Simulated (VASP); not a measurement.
# MnSi (P2_13) in VASP: relaxation of the atoms with PBE

Aim: the relaxation of the atoms of MnSi with PBE.

Program: VASP 6.6.1. These are calculated values, not measurements. Logs are shortened: lines on timing, memory, paths and dates and some standing lists are left out, and cuts for length are marked.

**1. The cell of the first run**

Symmetry: P2_13, No. 198, cubic system. The conventional cell has a = 4.437 Å, b = 4.437 Å, c = 4.437 Å, α = 90.00°, β = 90.00°, γ = 90.00°. Mn (site symmetry 3) has 7 Si at 2.24 to 2.47 Å and 6 Mn at 2.72 Å within 3.0 Å. Within 3.0 Å of Si (site symmetry 3) lie 7 Mn at 2.24 to 2.47 Å and 6 Si at 2.74 Å.

**2. Relaxation of the atoms, PBE (10.92 Å³/atom)**

The input, INCAR:

```
SYSTEM = MnSi
  PREC = Accurate
  ENCUT = 520
  EDIFF = 1E-6
  ISMEAR = 0
  SIGMA = 0.05
  LREAL = .False.
  LASPH = .True.
  NELM = 60
  ALGO = Fast
  ISIF = 2
  LWAVE = .False.
  LCHARG = .False.
  GGA = PE
  IBRION = 2
  NSW = 60
  EDIFFG = -0.01
```

The input, KPOINTS:

```
regular mesh
0
Gamma
  8 8 8
  0 0 0
```

The input, POSCAR:

```
MnSi
1.0
    4.4365557759      0.0000000000      0.0000000000
    0.0000000000      4.4365557759      0.0000000000
    0.0000000000      0.0000000000      4.4365557759
Mn Si
4 4
Direct
    0.1377700686      0.1377700686      0.1377700686
    0.3622299314      0.8622299314      0.6377700686
    0.6377700686      0.3622299314      0.8622299314
    0.8622299314      0.6377700686      0.3622299314
    0.8458238780      0.8458238780      0.8458238780
    0.6541761220      0.1541761220      0.3458238780
    0.3458238780      0.6541761220      0.1541761220
    0.1541761220      0.3458238780      0.6541761220
```

Potentials or basis: VASP PAW PBE potentials, release 64 (Mn_pv, Si).

On the command line:

```sh
$ cat potpaw_PBE.64/Mn_pv/POTCAR potpaw_PBE.64/Si/POTCAR > POTCAR
$ mpirun -np 1 vasp_std > vasp.out
```

OUTCAR:

```text
SYSTEM = MnSi
   PREC = Accurate
   ENCUT = 520
   EDIFF = 1E-6
   ISMEAR = 0
   LREAL = .False.
   LASPH = .True.
   NELM = 60
   ISIF = 2
   GGA = PE
   IBRION = 2
   NSW = 60
   EDIFFG = -0.01

 ion  position               nearest neighbor table
   1  0.138  0.138  0.138-   5 2.24   6 2.34   7 2.34   8 2.34   7 2.47   8 2.47   6 2.47   3 2.72
                             4 2.72   2 2.72   2 2.72   4 2.72   3 2.72
   2  0.362  0.862  0.638-   6 2.24   5 2.34   7 2.34   8 2.34   7 2.47   8 2.47   5 2.47   1 2.72
                             1 2.72   3 2.72   3 2.72   4 2.72   4 2.72
   3  0.638  0.362  0.862-   7 2.24   6 2.34   5 2.34   8 2.34   8 2.47   6 2.47   5 2.47   1 2.72
                             4 2.72   2 2.72   2 2.72   4 2.72   1 2.72
   4  0.862  0.638  0.362-   8 2.24   6 2.34   7 2.34   5 2.34   6 2.47   5 2.47   7 2.47   1 2.72
                             3 2.72   2 2.72   1 2.72   2 2.72   3 2.72
   5  0.846  0.846  0.846-   1 2.24   2 2.34   3 2.34   4 2.34   3 2.47   4 2.47   2 2.47   6 2.74
                             7 2.74   6 2.74   7 2.74   8 2.74   8 2.74
   6  0.654  0.154  0.346-   2 2.24   1 2.34   3 2.34   4 2.34   3 2.47   4 2.47   1 2.47   5 2.74
                             5 2.74   8 2.74   8 2.74   7 2.74   7 2.74
   7  0.346  0.654  0.154-   3 2.24   2 2.34   1 2.34   4 2.34   4 2.47   2 2.47   1 2.47   5 2.74
                             8 2.74   8 2.74   5 2.74   6 2.74   6 2.74
   8  0.154  0.346  0.654-   4 2.24   2 2.34   3 2.34   1 2.34   2 2.47   1 2.47   3 2.47   6 2.74
                             7 2.74   7 2.74   6 2.74   5 2.74   5 2.74

  LATTYP: Found a simple cubic cell.
 ALAT       =     4.4365557759

  Lattice vectors:

 A1 = (   4.4365557759,   0.0000000000,   0.0000000000)
 A2 = (   0.0000000000,   4.4365557759,   0.0000000000)
 A3 = (   0.0000000000,   0.0000000000,   4.4365557759)

Analysis of symmetry for initial positions (statically):
=====================================================================
 Subroutine PRICEL returns:
 Original cell was already a primitive cell.

 Routine SETGRP: Setting up the symmetry group for a
 simple cubic supercell.

 Subroutine GETGRP returns: Found 12 space group operations
 (whereof  3 operations were pure point group operations)
 out of a pool of 48 trial point group operations.

The static configuration has the point symmetry C_3 .
 The point group associated with its full space group is T   .

Analysis of symmetry for dynamics (positions and initial velocities):
=====================================================================
 Subroutine PRICEL returns:
 Original cell was already a primitive cell.

 Routine SETGRP: Setting up the symmetry group for a
 simple cubic supercell.

[... 125 lines left out ...]
   POTIM  = 0.5000    time-step for ionic-motion
   TEBEG  =    0.0;   TEEND  =   0.0 temperature during run
   PSTRESS=    0.0 pullay stress
   NELECT =      68.0000    total number of electrons
   NUPDOWN=      -1.0000    fix difference up-down
   EMIN   =  10.00;   EMAX   =-10.00  energy-range for DOS
   EFERMI =   0.00;   METHOD = LEGACY
   ISMEAR =     0;   SIGMA  =   0.05  broadening in eV -4-tet -1-fermi 0-gaus
   EFERMI_NEDOS =   21; number of points for ismear=-14 and -15
   IALGO  =     68    algorithm
   IMIX   =      4    mixing-type and parameters
     AMIX     =   0.40;   BMIX     =  1.00
     AMIX_MAG =   1.60;   BMIX_MAG =  1.00
  volume/ion in A,a.u.               =      10.92        73.66
  Fermi-wavevector in a.u.,A,eV,Ry     =   1.506139  2.846191 30.864219  2.268456
  Thomas-Fermi vector in A             =   2.616896
   LORBIT       =      0    0 simple, 1 ext, 2 COOP (PROOUT), +10 PAW based schemes
   GGA     = PE    functional components
   LHFCALC =     F    Hartree Fock is set to
   AEXX    =    0.0000 exact exchange contribution
   IVDW    =     0    specifies the selected vdW correction
   LEPSILON=     F    determine dielectric tensor
   LRPA    =     F    only Hartree local field effects (RPA)
 conjugate gradient relaxation of ions
 non-spin polarized calculation
 RMM-DIIS sequential band-by-band and
 Gauss-broadening in eV      SIGMA  =   0.05
  energy-cutoff  :      520.00
  volume of cell :       87.32
 maximum number of plane-waves:      2375
 NGX is ok and might be reduce to    36

--------------------------------------- Ionic step        1  -------------------------------------------

 number of electron      67.9999978 magnetization

 Free energy of the ion-electron system (eV)
  ---------------------------------------------------
  ext. energy  EPLUGINS =         0.00000000
  ---------------------------------------------------
  free energy    TOTEN  =       -61.09749108 eV

  energy without entropy =      -61.08623494  energy(sigma->0) =      -61.09186301

------------------------ aborting loop because EDIFF is reached ----------------------------------------

  FORCE on cell =-STRESS in cart. coord.  units (eV):
  Direction    XX          YY          ZZ          XY          YZ          ZX
  --------------------------------------------------------------------------------------
  -------------------------------------------------------------------------------------
  Total        5.3838693      5.3838693      5.3838693     -0.0000000     -0.0000000      0.0000000
  in kB       98.7795970     98.7795970     98.7795970     -0.0000000     -0.0000000      0.0000000
  external PRESSURE =      98.7795970 kB  Pullay stress =       0.0000000 kB
[... 155 lines left out ...]
--------------------------------------- Ionic step        5  -------------------------------------------

 number of electron      67.9999973 magnetization

 Free energy of the ion-electron system (eV)
  ---------------------------------------------------
  ext. energy  EPLUGINS =         0.00000000
  ---------------------------------------------------
  free energy    TOTEN  =       -61.09846796 eV

  energy without entropy =      -61.08719262  energy(sigma->0) =      -61.09283029

 E-fermi :  11.8163     XC(G=0): -13.1055

 val. band max:       11.8068558835   @ k =   0.3750   0.2500   0.2500
 cond. band min:      11.8169836823   @ k =   0.2500   0.0000   0.0000
 fundamental gap:      0.0101277988
 Fermi energy:        11.8163140260

 k-point     1 :       0.0000    0.0000    0.0000
  band No.  band energies     occupation
      1     -35.9697      2.00000
      2     -35.9697      2.00000
      3     -35.9697      2.00000
      4     -35.9208      2.00000
      5     -35.9208      2.00000
      6     -35.9208      2.00000
[... 1021 lines left out ...]
     39      13.9746      0.00000
     40      14.6179      0.00000

 [... further k-points ...]
[... 5 lines left out ...]
  --------------------------------------------------------------------------------------
  -------------------------------------------------------------------------------------
  Total        5.2761867      5.2761867      5.2761867      0.0000000     -0.0000000     -0.0000000
  in kB       96.8039102     96.8039102     96.8039102      0.0000000     -0.0000000     -0.0000000
  external PRESSURE =      96.8039102 kB  Pullay stress =       0.0000000 kB
[... 23 lines left out ...]
  FREE ENERGIE OF THE ION-ELECTRON SYSTEM (eV)
  ---------------------------------------------------
  free  energy   TOTEN  =       -61.0984679645 eV

  energy  without entropy=      -61.0871926248  energy(sigma->0) =      -61.09283029

 reached required accuracy - stopping structural energy minimisation
```

CONTCAR:

```text
MnSi
   1.00000000000000
     4.4365557758999996    0.0000000000000000    0.0000000000000000
     0.0000000000000000    4.4365557758999996    0.0000000000000000
     0.0000000000000000    0.0000000000000000    4.4365557758999996
  Mn              Si
     4     4
Direct
     0.1384195741658795    0.1384195741658795    0.1384195741658795
     0.3615804258341205    0.8615804258341204    0.6384195741658796
     0.6384195741658796    0.3615804258341205    0.8615804258341204
     0.8615804258341204    0.6384195741658796    0.3615804258341205
     0.8460100498118699    0.8460100498118699    0.8460100498118699
     0.6539899501881301    0.1539899501881301    0.3460100498118699
     0.3460100498118699    0.6539899501881301    0.1539899501881301
     0.1539899501881301    0.3460100498118699    0.6539899501881301

  0.00000000E+00  0.00000000E+00  0.00000000E+00
  0.00000000E+00  0.00000000E+00  0.00000000E+00
  0.00000000E+00  0.00000000E+00  0.00000000E+00
  0.00000000E+00  0.00000000E+00  0.00000000E+00
  0.00000000E+00  0.00000000E+00  0.00000000E+00
  0.00000000E+00  0.00000000E+00  0.00000000E+00
  0.00000000E+00  0.00000000E+00  0.00000000E+00
  0.00000000E+00  0.00000000E+00  0.00000000E+00
```

Run time: 5.2 min. Hardware: 1 thread of Oxide Virtual Turin-like, shared host; peak memory 0.25 GiB.

What came out:

| Property | Result |
| --- | --- |
| Free energy | -61.0985 eV |
| Energy gained by relaxing | 0.1 meV/atom |
| Ionic steps | 5 |
| Pressure after relaxing | 9.7 GPa |
| Largest force after relaxing | 0.003 eV/Å |
| Band gap on the k mesh | zero (bands 34 and 35 overlap by 0.52 eV) |

Forces in eV/Å, atoms in the order of the input:
```
Mn   0.002  0.002  0.002
Mn  -0.002 -0.002  0.002
Mn   0.002 -0.002 -0.002
Mn  -0.002  0.002 -0.002
Si   0.001  0.001  0.001
Si  -0.001 -0.001  0.001
Si   0.001 -0.001 -0.001
Si  -0.001  0.001 -0.001
```

Step by step:
| step | energy change (eV) | largest force (eV/Å) | pressure (GPa) |
| --- | --- | --- | --- |
| 1 | 0.0000 | 0.0913 | 9.88 |
| 2 | -0.0009 | 0.0115 | 9.72 |
| 3 | -0.0010 | 0.0106 | 9.71 |
| 4 | -0.0010 | 0.0107 | 9.72 |
| 5 | -0.0010 | 0.0030 | 9.68 |

Final structure:
```
Mn Si
1.0
     4.43656    0.00000    0.00000
     0.00000    4.43656    0.00000
     0.00000    0.00000    4.43656
Mn Si
4 4
Direct
  0.13842 0.13842 0.13842
  0.36158 0.86158 0.63842
  0.63842 0.36158 0.86158
  0.86158 0.63842 0.36158
  0.84601 0.84601 0.84601
  0.65399 0.15399 0.34601
  0.34601 0.65399 0.15399
  0.15399 0.34601 0.65399
```

Levels at points of the mesh, in eV from the Fermi level:
| k point | band 32 | band 33 | band 34 | band 35 | band 36 | band 37 |
| --- | --- | --- | --- | --- | --- | --- |
| (0.00, 0.00, 0.00) | 0.21 | 0.21 | 0.21 | 0.39 | 0.39 | 1.36 |
| (0.50, 0.00, 0.00) | -0.84 | 0.03 | 0.03 | 0.49 | 0.49 | 0.79 |
| (0.50, 0.50, 0.00) | -0.88 | -0.61 | -0.61 | 0.05 | 0.05 | 1.27 |
| (0.50, 0.50, 0.50) | -0.42 | -0.17 | -0.17 | -0.17 | -0.17 | 1.09 |

Caveat: the run has no spin polarisation.
